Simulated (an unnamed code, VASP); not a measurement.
# TiB in VASP and in the unnamed code

```
Ti B
1.0
     0.00000    2.10100    2.10100
     2.10100    0.00000    2.10100
     2.10100    2.10100    0.00000
Ti B
1 1
Direct
  0.75000 0.75000 0.75000
  0.01683 0.00000 0.00000
```

Change from the starting cell: all B atoms moved -0.050 Å, as atom 2 towards its neighbour atom 2 (B) at 2.971 Å.

Alike in both runs: task single point; functional PBEsol; k mesh 20 × 20 × 20; occupations gaussian, width 0.15 eV; no spin polarisation.

```csv
,VASP,unnamed code
version,VASP 6.6.1,unnamed code
potentials or method,"VASP PAW PBE potentials, release 64 (Ti_sv, B)","scalar-relativistic, plane waves, PAW"
plane-wave cutoff (eV),500,420
valence electrons in the cell,15,15
```

VASP gave:

```
gap on the k mesh at the Fermi level (eV) : none
rms of the force components (eV/Å)        : 0.625
```

Q: What did the unnamed code give for the same quantities?

A: gap on the k mesh at the Fermi level (eV): none; rms of the force components (eV/Å): 0.617.

VASP's potentials were made for PBE, not for PBEsol. Atom by atom the forces differ by 0.008 eV/Å (rms over components). A gap of «none» marks a metal or a gap that the smearing closes. The functional is the same, so the differences come from potentials, cutoffs and numerics.

Run times:

- unnamed code: 111 s of wall time on 1 thread of an Arm Neoverse N1, started by `dft run input.yaml --threads 1 --pin off --max-ram 2560MiB --backend cpu --events-out ev --progress --plain --runs-dir out`.

Each time is that of a single run on a shared host, so it is rough. A time includes anything else that the run computed. The unnamed code was a development build.
